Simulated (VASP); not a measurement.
Set up this calculation in VASP 6.6.1, as the native input.

```yaml
Task: single point
Functional: PBE
Potentials_or_basis: VASP PAW PBE potentials, release 64 (Si, B)
Cutoff: 500 eV
k_mesh: 4 × 4 × 2
Occupations: gaussian, width 0.2 eV
Spin: no spin polarisation
Dipole_correction: no
Further_INCAR_settings: ALGO = Normal; EDIFF = 1e-06; NBANDS = 26
```

The structure of Si7B lies in POSCAR:

```
Si7B
1.0
    4.8121546818      0.0000000000      0.0000000000
   -2.4060773409      4.1674482014      0.0000000000
    0.0000000000      0.0000000000      6.1172616868
Si B
7 1
Direct
    0.5000000000      0.0000000000      0.5000000000
    0.0000000000      0.5000000000      0.5000000000
    0.5000000000      0.5000000000      0.5000000000
    0.3333333333      0.6666666667      0.0000000000
    0.6666666667      0.3333333333      0.0000000000
    0.0000000000      0.0000000000      0.1821318551
    0.0000000000      0.0000000000      0.8178681449
    0.0000000000      0.0000000000      0.5000000000
```

The cell was generated, and may not be a known phase.

These files were run (other wordings do the same):

INCAR

```
SYSTEM = Si7B
PREC = Accurate ; ENCUT = 500
EDIFF = 1E-6 ; ISMEAR = 0
SIGMA = 0.2 ; LREAL = .FALSE.
LASPH = .TRUE. ; NELM = 120
ALGO = Normal ; ISIF = 2
LWAVE = .FALSE. ; LCHARG = .FALSE.
GGA = PE ; NBANDS = 26
GGA_COMPAT = .FALSE.
```

KPOINTS

```
regular mesh
0
G
  4 4 2
  0 0 0
```

Potentials or basis: VASP PAW PBE potentials, release 64 (Si, B).

Command:

```bash
$ cat potpaw_PBE.64/Si/POTCAR potpaw_PBE.64/B/POTCAR > POTCAR
$ mpirun -np 1 vasp_std > vasp.out
```

Results of the run:

- Pressure: -0.1 GPa
- Largest force: 0.081 eV/Å
- Band gap on the k mesh: zero (an odd number of electrons rules out a gap without spin polarisation)

Caveat: the k points lie up to 0.51 Å⁻¹ apart, too coarse for converged energies and pressures of a metal; an odd number of electrons without spin polarisation forces a metal; a magnetic or distorted state may lie lower.

Wall time 18 s on 1 thread of Intel Xeon 8481C, on a shared host, peak memory 0.23 GiB.
